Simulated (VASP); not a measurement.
Input of a VASP 6.6.1 run:

The input INCAR:

```
ALGO     = Normal         # electronic algorithm
DIPOL    = 0.5 0.5 0.294
EDIFF    = 1E-6           # SCF threshold, eV
ENCUT    = 420            # plane-wave cutoff, eV
GGA      = PE             # functional
GGA_COMPAT= False        
IDIPOL   = 3            
ISIF     = 2              # what is computed and relaxed
ISMEAR   = 0              # smearing method
LASPH    = True           # aspherical terms in the spheres
LCHARG   = False          # write CHGCAR
LDIPOL   = True         
LREAL    = False          # projectors in reciprocal space
LWAVE    = False          # write WAVECAR
NBANDS   = 14             # bands
NELM     = 120            # most SCF steps
NELMDL   = -8           
PREC     = Accurate       # precision mode
SIGMA    = 0.1            # smearing width, eV
```

File KPOINTS:

```
k-points
0
Gamma
  20 12 1
```

File POSCAR:

```
HfB
1.0
    2.6779024019      0.0000000000      0.0000000000
    0.0000000000      4.5289243991      0.0000000000
    0.0000000000      0.0000000000     23.8000000000
Hf B
1 1
Direct
    0.5000000000      0.5000000000      0.2941176471
    0.5000000000      0.0000000000      0.2941176471
```

Potentials or basis: VASP PAW PBE potentials, release 64 (Hf_pv, B).

Command:

```sh
$ cat potpaw_PBE.64/Hf_pv/POTCAR potpaw_PBE.64/B/POTCAR > POTCAR
$ mpirun -np 1 vasp_std > vasp.out
```

Problem. Estimate the band gap on the k mesh.

Solution. Zero (an odd number of electrons rules out a gap without spin polarisation).

Caveat: spin-orbit coupling is left out, which moves the levels of the heavy elements; an odd number of electrons without spin polarisation forces a metal; a magnetic or distorted state may lie lower.

Time and hardware: the PBE single point behind this (2 atoms in its input) took 2.6 min (wall time) on one MPI rank of Intel Xeon 8481C. The host was shared with other jobs.
